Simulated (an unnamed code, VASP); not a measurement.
**ZrTeSe: VASP beside the unnamed code**

Contents of POSCAR:

```
ZrTeSe
1.0
    3.8274348673      0.0000000000      0.0000000000
   -1.9137174337      3.3146558264      0.0000000000
    0.0000000000      0.0000000000     31.6293141208
Zr Se Te
1 1 1
Direct
    0.3333333333      0.6666666667      0.2886784339
    0.6666666667      0.3333333333      0.3378524803
    0.6666666667      0.3333333333      0.2271075776
```

File INCAR.step1:

```
SYSTEM = ZrTeSe
  ALGO = Normal
  DIPOL = 0.5 0.5 0.285
  EDIFF = 1E-5
  ENCUT = 520
  GGA = PE
  IDIPOL = 3
  ISIF = 2
  ISMEAR = 0
  LASPH = .True.
  LCHARG = .False.
  LDIPOL = .True.
  LREAL = .False.
  LWAVE = .True.
  NBANDS = 19
  NELM = 60
  PREC = Accurate
  SIGMA = 0.01
```

Contents of INCAR.step2:

```
SYSTEM = ZrTeSe
  AEXX = 0.25
  ALGO = Normal
  DIPOL = 0.5 0.5 0.285
  EDIFF = 1E-6
  ENCUT = 520
  GGA = PE
  IDIPOL = 3
  ISIF = 2
  ISMEAR = 0
  ISTART = 1
  LASPH = .True.
  LCHARG = .False.
  LDIPOL = .True.
  LHFCALC = .True.
  LREAL = .False.
  LWAVE = .False.
  NBANDS = 19
  NELM = 60
  PREC = Accurate
  PRECFOCK = Normal
  SIGMA = 0.01
```

Contents of KPOINTS:

```
k-points
0
Gamma
  6 6 1
  0 0 0
```

Input for the unnamed code:

```yaml
crystal:
  lattice:
    - [3.8274348673, 0.0, 0.0]
    - [-1.9137174337, 3.3146558264, 0.0]
    - [0.0, 0.0, 31.6293141208]
  atoms:
    - { symbol: Zr, position: [0.3333333333, 0.6666666667, 0.2886784339] }
    - { symbol: Se, position: [0.6666666667, 0.3333333333, 0.3378524803] }
    - { symbol: Te, position: [0.6666666667, 0.3333333333, 0.2271075776] }
  periodic: [true, true, false]
kpoints:
  mp_grid: { grid: [6, 6, 1] }
  band_path:
    path:
      - [0.0, 0.0, 0.0]
      - [0.5, 0.0, 0.0]
      - [0.3333333333, 0.3333333333, 0.0]
      - [0.0, 0.395833, 0.0]
      - [0.0, 0.4166666667, 0.0]
    npoints: 1
hamiltonian:
  xc: pbe0
scf:
  occupations: { method: fixed }
  n_extra_bands: 4
output:
  forces: true
  stress: true
  eigenvalues: true
```

Alike in both runs: task single point; functional PBE0; k mesh 6 × 6 × 1; no spin polarisation.

|  | VASP | unnamed code |
| --- | --- | --- |
| version | VASP 6.6.1 | unnamed code |
| potentials or method | VASP PAW PBE potentials, release 64 (Zr_sv, Se, Te) | plane waves, PAW |
| plane-wave cutoff (eV) | 520 | 420 |
| occupations | gaussian, width 0.01 eV | fixed |
| valence electrons in the cell | 24 | 44 |

The unnamed code gave:

* gap on the k mesh at the Fermi level (eV): 1.72
* rms of the force components (eV/Å): 0.089

Question: What did VASP give for the same quantities?

Answer: gap on the k mesh at the Fermi level (eV): 1.74; rms of the force components (eV/Å): 0.096.

Atom by atom the forces differ by 0.007 eV/Å (rms over components). VASP's potentials hold 24 valence electrons a cell and the unnamed code's 44, so a difference there can come from the potentials and not from the codes. The unnamed code's warnings: stress exchange threshold loose, stress scf threshold loose.

Neither program's run includes spin-orbit coupling.

Time and hardware:

|  | VASP | unnamed code |
| --- | --- | --- |
| wall time | not given | 83 s |
| run on | 1 core | 2 threads |
| processor | AMD EPYC 7R13 (Zen 3) | AMD EPYC 7R13 (Zen 3) |
| GPUs | none | 1 NVIDIA H100 GPU |
| launch command | `mpirun -np 1 vasp_std > vasp.out` | not recorded |

Each time is that of a single run on a shared host, so it is rough. A run may also have computed things that aren't shown. The unnamed code was a development build. These times show the scale of the cost.
